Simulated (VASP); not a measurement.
# Rh (Fm-3m) in VASP: further runs

The runs below take Rh through single point, relaxation of cell and atoms, with PBE.

Program: VASP 6.6.1. These are calculated values, not measurements. Logs are shortened: lines on timing, memory, paths and dates and some standing lists are left out, and cuts for length are marked.

### Step 1. The cell of the first run

The structure is cubic, space group Fm-3m (No. 225). Conventional cell: a = 3.834 Å, b = 3.834 Å, c = 3.834 Å, α = 90.00°, β = 90.00°, γ = 90.00°. Rh (site symmetry m-3m) has 12 Rh at 2.71 Å within 3.6 Å.

### Step 2. Single point, PBE (atoms taken out, then relaxed in part)

INCAR reads:

```
ALGO = Normal ; EDIFF = 1E-6
ENCUT = 500 ; GGA = PE
GGA_COMPAT = False ; ISIF = 2
ISMEAR = 0 ; LASPH = True
LCHARG = False ; LREAL = False
LWAVE = False ; NBANDS = 14
NELM = 120 ; PREC = Accurate
SIGMA = 0.1
```

KPOINTS reads:

```
k-points
0
Gamma
  8 8 8
```

POSCAR reads:

```
Rh
1.0
    0.0000000000      1.9169649706      1.9169649706
    1.9169649706      0.0000000000      1.9169649706
    1.9169649706      1.9169649706      0.0000000000
Rh
1
Direct
    0.0000000000      0.0000000000      0.0000000000
```

Potentials or basis: VASP PAW PBE potentials, release 64 (Rh_pv).

Launch:

```sh
> cat potpaw_PBE.64/Rh_pv/POTCAR > POTCAR
> mpirun -np 1 vasp_std > vasp.out
```

OUTCAR:

```text
EDIFF = 1E-6
   ENCUT = 500
   GGA = PE
   ISIF = 2
   ISMEAR = 0
   LASPH = True
   LREAL = False
   NELM = 120
   PREC = Accurate

 ion  position               nearest neighbor table
   1  0.000  0.000  0.000-

  LATTYP: Found a face centered cubic cell.
 ALAT       =     3.8339299412

  Lattice vectors:

 A1 = (   0.0000000000,   1.9169649706,   1.9169649706)
 A2 = (   1.9169649706,   0.0000000000,   1.9169649706)
 A3 = (   1.9169649706,   1.9169649706,   0.0000000000)

Analysis of symmetry for initial positions (statically):
=====================================================================
 Subroutine PRICEL returns:
 Original cell was already a primitive cell.

 Routine SETGRP: Setting up the symmetry group for a
 face centered cubic supercell.

 Subroutine GETGRP returns: Found 48 space group operations
 (whereof 48 operations were pure point group operations)
 out of a pool of 48 trial point group operations.

The static configuration has the point symmetry O_h .

Analysis of symmetry for dynamics (positions and initial velocities):
=====================================================================
 Subroutine PRICEL returns:
 Original cell was already a primitive cell.

 Routine SETGRP: Setting up the symmetry group for a
 face centered cubic supercell.

 Subroutine GETGRP returns: Found 48 space group operations
 (whereof 48 operations were pure point group operations)
 out of a pool of 48 trial point group operations.

The dynamic configuration has the point symmetry O_h .

 Subroutine INISYM returns: Found 48 space group operations
 (whereof 48 operations are pure point group operations),
 and found     1 'primitive' translations

----------------------------------------------------------------------------------------

                                     Primitive cell

  volume of cell :      14.0888

  direct lattice vectors                    reciprocal lattice vectors
     0.000000000  1.916964971  1.916964971    -0.260828971  0.260828971  0.260828971
     1.916964971  0.000000000  1.916964971     0.260828971 -0.260828971  0.260828971
     1.916964971  1.916964971  0.000000000     0.260828971  0.260828971 -0.260828971

  length of vectors
     2.710997860  2.710997860  2.710997860     0.451769029  0.451769029  0.451769029

  position of ions in fractional coordinates (direct lattice)
     0.000000000  0.000000000  0.000000000

  ion indices of the primitive-cell ions
   primitive index   ion index
                 1           1

----------------------------------------------------------------------------------------

 KPOINTS: k-points

Automatic generation of k-mesh.
 Grid dimensions read from file:
 generate k-points for:    8    8    8

 Generating k-lattice:

  Cartesian coordinates                     Fractional coordinates (reciprocal lattice)
    -0.032603621  0.032603621  0.032603621     0.125000000  0.000000000  0.000000000
     0.032603621 -0.032603621  0.032603621     0.000000000  0.125000000  0.000000000
     0.032603621  0.032603621 -0.032603621     0.000000000  0.000000000  0.125000000

  Length of vectors
     0.056471129  0.056471129  0.056471129

  Shift w.r.t. Gamma in fractional coordinates (k-lattice)
     0.000000000  0.000000000  0.000000000

 Subroutine IBZKPT returns following result:
 ===========================================

 Found     29 irreducible k-points:

 Following reciprocal coordinates:
            Coordinates               Weight
  0.000000  0.000000  0.000000      1.000000
  0.125000  0.000000  0.000000      8.000000
  0.250000  0.000000  0.000000      8.000000
  0.375000  0.000000  0.000000      8.000000
  0.500000  0.000000  0.000000      4.000000
  0.125000  0.125000  0.000000      6.000000
[... 16 lines left out ...]
  0.500000  0.250000  0.125000     48.000000
 -0.375000  0.250000  0.125000     24.000000
 [... further k-points ...]
   k-points           NKPTS =     29   k-points in BZ     NKDIM =     29   number of bands    NBANDS=     14
   number of dos      NEDOS =    301   number of ions     NIONS =      1
   total plane-waves  NPLWV =   8000
   dimension x,y,z NGX =    20 NGY =   20 NGZ =   20
   dimension x,y,z NGXF=    40 NGYF=   40 NGZF=   40
   ions per type =               1
   NGX,Y,Z   is equivalent  to a cutoff of  12.26, 12.26, 12.26 a.u.
   NGXF,Y,Z  is equivalent  to a cutoff of  24.53, 24.53, 24.53 a.u.
 SYSTEM =  unknown system
   PREC   = accura    normal or accurate (medium, high low for compatibility)
   ISTART =      0    job   : 0-new  1-cont  2-samecut
   ICHARG =      2    charge: 1-file 2-atom 10-const
   ISPIN  =      1    spin polarized calculation?
   LNONCOLLINEAR =      F non collinear calculations
   LSORBIT =      F    spin-orbit coupling
   LASPH  =      T    aspherical Exc in radial PAW
   ENCUT  =  500.0 eV  36.75 Ry    6.06 a.u.   4.94  4.94  4.94*2*pi/ulx,y,z
   NELM   =    120;   NELMIN=  2; NELMDL= -5     # of ELM steps
   EDIFF  = 0.1E-05   stopping-criterion for ELM
   LREAL  =      F    real-space projection
[... 7 lines left out ...]
   TEBEG  =    0.0;   TEEND  =   0.0 temperature during run
   PSTRESS=    0.0 pullay stress
   NELECT =      15.0000    total number of electrons
   NUPDOWN=      -1.0000    fix difference up-down
   EMIN   =  10.00;   EMAX   =-10.00  energy-range for DOS
   EFERMI =   0.00;   METHOD = LEGACY
   ISMEAR =     0;   SIGMA  =   0.10  broadening in eV -4-tet -1-fermi 0-gaus
   EFERMI_NEDOS =   21; number of points for ismear=-14 and -15
   IALGO  =     38    algorithm
   IMIX   =      4    mixing-type and parameters
     AMIX     =   0.40;   BMIX     =  1.00
     AMIX_MAG =   1.60;   BMIX_MAG =  1.00
  volume/ion in A,a.u.               =      14.09        95.08
  Fermi-wavevector in a.u.,A,eV,Ry     =   1.671659  3.158978 38.020725  2.794444
  Thomas-Fermi vector in A             =   2.756943
   LORBIT       =      0    0 simple, 1 ext, 2 COOP (PROOUT), +10 PAW based schemes
   GGA     = PE    functional components
   LHFCALC =     F    Hartree Fock is set to
   AEXX    =    0.0000 exact exchange contribution
   IVDW    =     0    specifies the selected vdW correction
   LEPSILON=     F    determine dielectric tensor
   LRPA    =     F    only Hartree local field effects (RPA)
 non-spin polarized calculation
 Gauss-broadening in eV      SIGMA  =   0.10
  energy-cutoff  :      500.00
  volume of cell :       14.09
 maximum number of plane-waves:       368
   NGX =  9   NGY =  9   NGZ =  9

 number of electron      15.0000002 magnetization

 Free energy of the ion-electron system (eV)
  ---------------------------------------------------
  ext. energy  EPLUGINS =         0.00000000
  ---------------------------------------------------
  free energy    TOTEN  =        -7.23242759 eV

  energy without entropy =       -7.22222112  energy(sigma->0) =       -7.22732436

 E-fermi :  11.4933     XC(G=0): -13.8697

 val. band max:       11.4688081826   @ k =  -0.3750   0.2500   0.0000
 cond. band min:      11.5554656525   @ k =   0.3750   0.0000   0.0000
 fundamental gap:      0.0866574699
 Fermi energy:        11.4933178546

 k-point     1 :       0.0000    0.0000    0.0000
  band No.  band energies     occupation
      1     -34.8433      2.00000
      2     -34.8433      2.00000
      3     -34.8433      2.00000
      4       3.6819      2.00000
      5       8.5149      2.00000
      6       8.5149      2.00000
      7       8.5149      2.00000
      8      10.5308      2.00000
      9      10.5308      2.00000
     10      27.4618      0.00000
     11      32.1304      0.00000
     12      32.7966      0.00000
     13      32.7966      0.00000
     14      32.7966      0.00000

 k-point     2 :       0.1250    0.0000    0.0000
  band No.  band energies     occupation
      1     -34.9448      2.00000
      2     -34.8571      2.00000
      3     -34.8571      2.00000
      4       4.2719      2.00000
      5       8.2899      2.00000
      6       8.7225      2.00000
      7       8.7225      2.00000
      8      10.4364      2.00000
      9      10.4364      2.00000
     10      28.2305      0.00000
     11      30.2465      0.00000
     12      32.1316      0.00000
     13      33.6489      0.00000
     14      33.6489      0.00000

 k-point     3 :       0.2500    0.0000    0.0000
  band No.  band energies     occupation
      1     -35.1857      2.00000
      2     -34.8904      2.00000
      3     -34.8904      2.00000
      4       5.4551      2.00000
      5       8.3822      2.00000
      6       8.8658      2.00000
      7       8.8658      2.00000
      8      10.6888      2.00000
      9      10.6888      2.00000
     10      26.3915      0.00000
     11      28.9455      0.00000
     12      32.1305      0.00000
     13      35.5836      0.00000
     14      35.5836      0.00000

 k-point     4 :       0.3750    0.0000    0.0000
  band No.  band energies     occupation
      1     -35.4208      2.00000
      2     -34.9234      2.00000
      3     -34.9234      2.00000
      4       5.6654      2.00000
      5       8.5971      2.00000
      6       8.5971      2.00000
      7      10.4109      2.00000
      8      11.5555      0.37945
      9      11.5555      0.37945
     10      22.3229      0.00000
     11      27.6376      0.00000
     12      32.1311      0.00000
     13      33.8386      0.00000
     14      33.8386      0.00000

 k-point     5 :       0.5000    0.0000    0.0000
  band No.  band energies     occupation
      1     -35.5167      2.00000
      2     -34.9370      2.00000
      3     -34.9370      2.00000
      4       5.5535      2.00000
      5       8.4455      2.00000
      6       8.4455      2.00000
      7      12.0294      0.00000
      8      12.0294      0.00000
      9      12.2240      0.00000
     10      19.8678      0.00000
     11      26.9642      0.00000
[... 276 lines left out ...]
 k-point    22 :       0.3750    0.2500    0.1250
  band No.  band energies     occupation
      1     -35.2440      2.00000
      2     -35.0153      2.00000
      3     -34.9328      2.00000
      4       6.5437      2.00000
      5       7.2410      2.00000
      6       8.5279      2.00000
      7      10.0753      2.00000
      8      10.2715      2.00000
      9      12.2562      0.00000
     10      26.8476      0.00000
     11      28.1132      0.00000
     12      30.9241      0.00000
     13      32.1331      0.00000
     14      33.0744      0.00000

 k-point    23 :       0.5000    0.2500    0.1250
  band No.  band energies     occupation
      1     -35.3709      2.00000
      2     -35.0901      2.00000
      3     -34.9723      2.00000
      4       6.7114      2.00000
      5       7.7238      2.00000
      6       8.2244      2.00000
      7       9.8313      2.00000
      8      11.3599      1.94078
      9      14.5251      0.00000
     10      22.8806      0.00000
     11      27.1182      0.00000
     12      29.0075      0.00000
     13      32.1318      0.00000
     14      33.6219      0.00000

 k-point    24 :      -0.3750    0.2500    0.1250
  band No.  band energies     occupation
      1     -35.4254      2.00000
      2     -35.1135      2.00000
      3     -34.9936      2.00000
      4       6.6445      2.00000
      5       7.4928      2.00000
      6       8.9126      2.00000
      7       9.5549      2.00000
      8      11.8438      0.00000
      9      16.7844      0.00000
     10      19.7004      0.00000
     11      27.3632      0.00000
     12      28.0343      0.00000
     13      32.1325      0.00000
     14      32.4505      0.00000

 [... further k-points ...]

------------------------ aborting loop because EDIFF is reached ----------------------------------------

  FORCE on cell =-STRESS in cart. coord.  units (eV):
  Direction    XX          YY          ZZ          XY          YZ          ZX
  --------------------------------------------------------------------------------------
  -------------------------------------------------------------------------------------
  Total        0.0098772      0.0098772      0.0098772      0.0000000      0.0000000      0.0000000
  in kB        1.1232354      1.1232354      1.1232354      0.0000000      0.0000000      0.0000000
  external PRESSURE =       1.1232354 kB  Pullay stress =       0.0000000 kB

 VOLUME and BASIS-vectors are now :
 -----------------------------------------------------------------------------
  energy-cutoff  :      500.00
  volume of cell :       14.09
      direct lattice vectors                 reciprocal lattice vectors
     0.000000000  1.916964971  1.916964971    -0.260828971  0.260828971  0.260828971
     1.916964971  0.000000000  1.916964971     0.260828971 -0.260828971  0.260828971
     1.916964971  1.916964971  0.000000000     0.260828971  0.260828971 -0.260828971

 POSITION                                       TOTAL-FORCE (eV/Angst)
 -----------------------------------------------------------------------------------
      0.00000      0.00000      0.00000         0.000000     -0.000000      0.000000
 -----------------------------------------------------------------------------------
    total drift:                               -0.000000     -0.000000     -0.000000

  FREE ENERGIE OF THE ION-ELECTRON SYSTEM (eV)
  ---------------------------------------------------
  free  energy   TOTEN  =        -7.2324275907 eV

  energy  without entropy=       -7.2222211243  energy(sigma->0) =       -7.22732436
```

It took 4.7 s on 1 thread of AMD EPYC 7R43 (Zen 3), shared host; peak memory 0.09 GiB.

What came out:

```
Free energy            : -7.2324 eV
Pressure               : 0.1 GPa
Band gap on the k mesh : zero (an odd number of electrons rules out a gap without spin polarisation)
```

Caveat: the cell differs from its parent crystal (atoms taken out, then relaxed in part).

(Part 1 of 2 ends here.)

The gap in the log of VASP goes by the Fermi energy; the results here count the filled bands.